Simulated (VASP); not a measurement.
# Be3Te2S (I4/mmm) in VASP: a series of runs, part 2 of 2

VASP 6.6.1. Earlier steps stand in the parts before.

## Step 3: Single point, PBE

This run uses another cell than the first one, of 19.34 Å³/atom.

File INCAR:

```
ALGO = Normal ; EDIFF = 1E-6
ENCUT = 600 ; GGA = PE
GGA_COMPAT = False ; ISIF = 2
ISMEAR = 0 ; LASPH = True
LCHARG = False ; LREAL = False
LWAVE = False ; NBANDS = 21
NELM = 120 ; PREC = Accurate
SIGMA = 0.15
```

File KPOINTS:

```
k-points
0
Gamma
  3 3 3
```

File POSCAR:

```
Be3Te2S
1.0
   -2.6429737060      2.6429737060      4.1525034166
    2.6429737060     -2.6429737060      4.1525034166
    2.6429737060      2.6429737060     -4.1525034166
Be Te S
3 2 1
Direct
    0.7613070539      0.7613070539      0.0000000000
    0.2386929461      0.2386929461      0.0000000000
    0.5000000000      0.5000000000      0.0000000000
    0.7500000000      0.2500000000      0.5000000000
    0.2500000000      0.7500000000      0.5000000000
    0.0000000000      0.0000000000      0.0000000000
```

Potentials or basis: VASP PAW PBE potentials, release 64 (Be, Te, S).

Launch:

```bash
> cat potpaw_PBE.64/Be/POTCAR potpaw_PBE.64/Te/POTCAR potpaw_PBE.64/S/POTCAR > POTCAR
> mpirun -np 1 vasp_std > vasp.out
```

OUTCAR:

```text
EDIFF = 1E-6
   ENCUT = 600
   GGA = PE
   ISIF = 2
   ISMEAR = 0
   LASPH = True
   LREAL = False
   NELM = 120
   PREC = Accurate

 ion  position               nearest neighbor table
   1  0.761  0.761  0.000-   6 1.98   3 2.17   5 2.64   4 2.64   4 2.64   5 2.64
   2  0.239  0.239  0.000-   6 1.98   3 2.17   4 2.64   5 2.64   4 2.64   5 2.64
   3  0.500  0.500  0.000-   1 2.17   2 2.17
   4  0.750  0.250  0.500-   1 2.64   2 2.64   1 2.64   2 2.64
   5  0.250  0.750  0.500-   1 2.64   2 2.64   1 2.64   2 2.64
   6  0.000  0.000  0.000-   1 1.98   2 1.98

  LATTYP: Found a body centered tetragonal cell.
 ALAT       =     5.2859474120
 C/A-ratio  =     1.5711482135

  Lattice vectors:

 A1 = (  -2.6429737060,   2.6429737060,   4.1525034166)
 A2 = (   2.6429737060,  -2.6429737060,   4.1525034166)
 A3 = (   2.6429737060,   2.6429737060,  -4.1525034166)

Analysis of symmetry for initial positions (statically):
=====================================================================
[... 163 lines left out ...]

 val. band max:        5.5810639700   @ k =  -0.3333   0.3333   0.0000
 cond. band min:       5.8119412511   @ k =   0.3333   0.3333   0.0000
 fundamental gap:      0.2308772811
 Fermi energy:         5.7362500113

 k-point     1 :       0.0000    0.0000    0.0000
  band No.  band energies     occupation
      1      -8.2200      2.00000
      2      -5.4097      2.00000
      3      -4.4764      2.00000
      4      -0.1913      2.00000
      5       0.8908      2.00000
      6       0.8908      2.00000
[... 133 lines left out ...]
     20      12.5863      0.00000
     21      12.5863      0.00000

------------------------ aborting loop because EDIFF is reached ----------------------------------------

  FORCE on cell =-STRESS in cart. coord.  units (eV):
  Direction    XX          YY          ZZ          XY          YZ          ZX
  --------------------------------------------------------------------------------------
  -------------------------------------------------------------------------------------
  Total        0.0254830      0.0254830      0.0011200      0.0000000      0.0000000      0.0000000
  in kB        0.3518883      0.3518883      0.0154655      0.0000000      0.0000000      0.0000000
  external PRESSURE =       0.2397474 kB  Pullay stress =       0.0000000 kB

 VOLUME and BASIS-vectors are now :
 -----------------------------------------------------------------------------
  energy-cutoff  :      600.00
  volume of cell :      116.03
      direct lattice vectors                 reciprocal lattice vectors
    -2.642973706  2.642973706  4.152503417     0.000000000  0.189180845  0.120409293
     2.642973706 -2.642973706  4.152503417     0.189180845  0.000000000  0.120409293
     2.642973706  2.642973706 -4.152503417     0.189180845  0.189180845  0.000000000

 POSITION                                       TOTAL-FORCE (eV/Angst)
 -----------------------------------------------------------------------------------
      0.00000      0.00000      6.32266         0.000000      0.000000      0.013026
      0.00000      0.00000      1.98235        -0.000000     -0.000000     -0.013026
      0.00000      0.00000      4.15250        -0.000000     -0.000000      0.000000
     -0.00000      2.64297      2.07625        -0.000000     -0.000000      0.000000
      2.64297     -0.00000      2.07625        -0.000000     -0.000000      0.000000
      0.00000      0.00000      0.00000        -0.000000     -0.000000      0.000000
 -----------------------------------------------------------------------------------
    total drift:                                0.000000     -0.000000      0.000000

  FREE ENERGIE OF THE ION-ELECTRON SYSTEM (eV)
  ---------------------------------------------------
  free  energy   TOTEN  =       -19.1726593035 eV

  energy  without entropy=      -19.1304326190  energy(sigma->0) =      -19.15154596
```

stdout:

```text
POSCAR found type information on POSCAR BeTeS
 POSCAR found :  3 types and       6 ions
 scaLAPACK will be used
 LDA part: xc-table for (Slater+PW92), standard interpolation
 POSCAR, INCAR and KPOINTS ok, starting setup
 FFT: planning ... GRIDC
 FFT: planning ... GRID_SOFT
 FFT: planning ... GRID
 WAVECAR not read
 entering main loop
```

Wall time 21 s (1 thread of Intel Xeon 8481C, shared host); peak memory 0.32 GiB.

Results:

```
Free energy            : -19.1727 eV
Pressure               : 0.0 GPa
Largest force          : 0.013 eV/Å
Band gap on the k mesh : zero (bands 12 and 13 overlap by 1.47 eV)
```

Forces in eV/Å, atoms in the order of the input:
```
Be   0.000  0.000  0.013
Be   0.000  0.000 -0.013
Be   0.000  0.000  0.000
Te   0.000  0.000  0.000
Te   0.000  0.000  0.000
S    0.000  0.000  0.000
```

Caveat: the k points lie up to 0.47 Å⁻¹ apart, too coarse for converged energies and pressures of a metal; spin-orbit coupling is left out, which moves the levels of the heavy elements.

## Step 4: Relaxation of cell and atoms, PBE

This run uses another cell than the first one, of 19.65 Å³/atom.

File INCAR:

```
  PREC = Accurate
  ENCUT = 600
  EDIFF = 1E-7
  ISMEAR = 0
  SIGMA = 0.15
  LREAL = False
  LASPH = True
  NELM = 120
  ALGO = Normal
  ISIF = 3
  LWAVE = False
  LCHARG = False
  GGA = PE
  IBRION = 2
  NSW = 36
  EDIFFG = -0.08
  GGA_COMPAT = False
  NELMIN = 4
```

File KPOINTS:

```
Automatic mesh
0
Gamma
  3 3 3
```

File POSCAR:

```
Be3Te2S
1.0
   -2.9541604900      2.9541604900      3.3774872600
    2.9541604900     -2.9541604900      3.3774872600
    2.9541604900      2.9541604900     -3.3774872600
Be Te S
3 2 1
Direct
    0.7217543000      0.7217543000      0.0000000000
    0.2782457000      0.2782457000      0.0000000000
    0.5000000000      0.5000000000      0.0000000000
    0.7500000000      0.2500000000      0.5000000000
    0.2500000000      0.7500000000      0.5000000000
    0.0000000000      0.0000000000      0.0000000000
```

Launch:

```bash
> cat potpaw_PBE.64/Be/POTCAR potpaw_PBE.64/Te/POTCAR potpaw_PBE.64/S/POTCAR > POTCAR
> mpirun -np 1 vasp_std > vasp.out
```

Wall time 3.9 min (1 thread of Intel Xeon 8481C, shared host); peak memory 0.34 GiB.

Results (log left out):

```
Free energy                           : -19.1709 eV
Relaxed volume                        : 19.39 Å³/atom
Relaxed cell                          : a = 5.592 Å, b = 5.592 Å, c = 5.592 Å, α = 123.54°, β = 123.54°, γ = 83.97°
Space group after relaxing (to 0.1 Å) : I4/mmm (No. 139)
Energy gained by relaxing             : 884.2 meV/atom
Ionic steps                           : 11
Pressure after relaxing               : -0.1 GPa
Largest force after relaxing          : 0.063 eV/Å
Band gap on the k mesh                : zero (bands 12 and 13 overlap by 1.45 eV)
```

Forces on the atoms (eV/Å):
```
Be   0.000  0.000 -0.063
Be   0.000  0.000  0.063
Be   0.000  0.000  0.000
Te   0.000  0.000  0.000
Te   0.000  0.000  0.000
S    0.000  0.000  0.000
```

The path:
```
step  energy change (eV)  largest force (eV/Å)  pressure (GPa)  volume (Å³)
   1              0.0000                9.6412           10.79       117.90
   2             -4.2604                2.9234           -2.53       138.47
   3             -4.5290                1.7635           -1.40       131.58
   4             -4.5156                2.0863           -1.70       132.86
   5             -5.0742                0.1303           -4.36       129.87
   6             -5.1077                0.1318           -4.61       128.92
   7             -5.2886                0.0319           -0.49       117.09
   8             -5.2886                0.0340           -0.43       116.95
   9             -5.3035                0.1173           -0.04       116.40
  10             -5.3038                0.1308            0.02       116.32
  11             -5.3051                0.0632           -0.05       116.33
```

Final structure:
```cif
data_structure
_symmetry_space_group_name_H-M 'P 1'
_symmetry_Int_Tables_number 1
_cell_length_a 5.5920
_cell_length_b 5.5920
_cell_length_c 5.5920
_cell_angle_alpha 123.538
_cell_angle_beta 123.538
_cell_angle_gamma 83.974
_cell_volume 116.33
loop_
_atom_site_label
_atom_site_type_symbol
_atom_site_fract_x
_atom_site_fract_y
_atom_site_fract_z
_atom_site_occupancy
Be1 Be 0.76229 0.76229 0.00000 1
Be2 Be 0.23771 0.23771 0.00000 1
Be3 Be 0.50000 0.50000 0.00000 1
Te1 Te 0.75000 0.25000 0.50000 1
Te2 Te 0.25000 0.75000 0.50000 1
S1 S 0.00000 0.00000 0.00000 1
```

Levels at points of the mesh, in eV from the Fermi level:
| k point | band 8 | band 9 | band 10 | band 11 | band 12 | band 13 | band 14 | band 15 | band 16 |
| --- | --- | --- | --- | --- | --- | --- | --- | --- | --- |
| (0.00, 0.00, 0.00) | -3.59 | -2.95 | -2.21 | -2.10 | -1.38 | -1.38 | 1.17 | 1.78 | 3.49 |

Caveat: the k points lie up to 0.47 Å⁻¹ apart in the final cell, too coarse for converged energies and pressures of a metal; spin-orbit coupling is left out, which moves the levels of the heavy elements; the relaxation stopped at a loose force limit of 0.08 eV/Å, so its end isn't a converged minimum.

## Step 5: Overview

| task | cell | k mesh | gap on the mesh (eV) | pressure (GPa) | largest force (eV/Å) |
| --- | --- | --- | --- | --- | --- |
| single point | a = 9.399 Å, angles 158.4, 158.4, 30.8°, 6 atoms, atomic positions A | 5 × 5 × 5 | none | 0.2 | 0.05 |
| single point | a = 5.587 Å, angles 123.5, 123.5, 84.0°, 6 atoms, atomic positions B | 3 × 3 × 3 | none | 0.0 | 0.01 |
| relaxation of cell and atoms | relaxed from a = 5.372 Å, angles 113.3, 113.3, 102.1°, 6 atoms, atomic positions C | 3 × 3 × 3 | none | -0.1 | 0.06 |

Alike in all rows: level PBE; potentials or basis VASP PAW PBE potentials, release 64 (Be, Te, S); no spin polarisation; cutoff (eV) 600; smearing gaussian 0.15 eV.

Caveats: all runs use coarse meshes; spin-orbit coupling is left out, which moves the levels of the heavy elements; semilocal functionals underestimate gaps, and a narrow one can read as zero (at least some runs); the relaxation stopped at a loose force limit of 0.08 eV/Å, so its end isn't a converged minimum (at least some runs).

Total energies depend on the potentials used, so only differences within one code and one set of settings carry meaning.

The gap in the log of VASP goes by the Fermi energy; the results here count the filled bands.